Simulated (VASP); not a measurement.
**Be2Co: single point with PBE**

Be2Co:

```
CELL_PARAMETERS angstrom
0.00000 1.91949 5.33254
1.33849 0.00000 5.33254
1.33849 1.91949 0.00000
ATOMIC_POSITIONS crystal
Be 0.33606 0.33606 0.66394
Be 0.66394 0.66394 0.33606
Co 0.01875 0.01875 0.98125
```

```json
{
 "Program": "VASP 6.6.1",
 "Task": "single point",
 "Functional": "PBE",
 "Potentials or basis": "VASP PAW PBE potentials, release 64 (Be, Co)",
 "Cutoff": "520 eV",
 "k mesh": "6 × 6 × 6",
 "Occupations": "gaussian, width 0.1 eV",
 "Spin": "collinear spin, ferromagnetic start",
 "Starting moments": "[0.0, 0.0, 1.19] μB"
}
```

The largest force is 2.029 eV/Å. The net moment is 1.00 μB per cell and the site moments are Be -0.01, -0.03; Co +1.06 μB. The valence electrons inside the program's atomic spheres are Be 0.95, 1.12; Co 8.45.

Forces on the atoms (eV/Å):
```
Be   0.000  0.000  0.633
Be   0.000  0.000  1.396
Co   0.000  0.000 -2.029
```

Levels at points of the mesh, in eV from the Fermi level:
Spin up:
| k point | band 3 | band 4 | band 5 | band 6 | band 7 | band 8 | band 9 | band 10 | band 11 | band 12 |
| --- | --- | --- | --- | --- | --- | --- | --- | --- | --- | --- |
| (0.00, 0.00, 0.00) | -4.89 | -3.17 | -2.42 | -1.48 | -1.14 | -0.95 | 9.16 | 11.57 | 12.77 | 14.97 |
| (0.50, 0.00, 0.00) | -3.51 | -3.06 | -1.34 | -1.15 | -0.86 | 0.03 | 4.19 | 4.89 | 7.23 | 11.84 |
| (0.50, 0.50, 0.00) | -3.71 | -3.17 | -1.54 | -1.13 | -1.08 | -0.95 | 5.12 | 12.20 | 14.75 | 16.03 |
| (0.50, 0.00, 0.50) | -2.64 | -2.15 | -1.82 | 0.12 | 2.29 | 3.26 | 4.94 | 5.11 | 6.43 | 6.58 |
| (0.00, 0.50, 0.50) | -2.11 | -1.70 | -0.44 | -0.36 | 0.12 | 1.70 | 5.43 | 5.51 | 6.83 | 8.77 |
Spin down:
```
           k point  band 4  band 5  band 6  band 7  band 8  band 9
(0.00, 0.00, 0.00)   -2.26   -1.79   -0.30   -0.04    0.49    9.14
(0.50, 0.00, 0.00)   -2.90   -1.35    0.04    0.54    0.75    4.56
(0.50, 0.50, 0.00)   -2.26   -1.14   -0.29   -0.08    0.49    5.40
(0.50, 0.00, 0.50)   -1.41   -1.07    1.23    2.43    3.57    4.90
(0.00, 0.50, 0.50)   -0.87   -0.47    0.23    1.23    1.70    5.41
```

Wall time 70 s on 1 thread of Intel(R) Xeon(R) Platinum 8488C (Sapphire Rapids) (shared host), peak memory 0.22 GiB.

Caveat: the k points lie up to 0.49 Å⁻¹ apart; the cell carries a net charge on a neutralising background, which shifts energy and pressure; the cell is charged against a uniform background, so pressure and absolute levels hang on convention; forces of over 1 eV/Å act on the atoms, so gaps and moduli don't describe the material at rest.
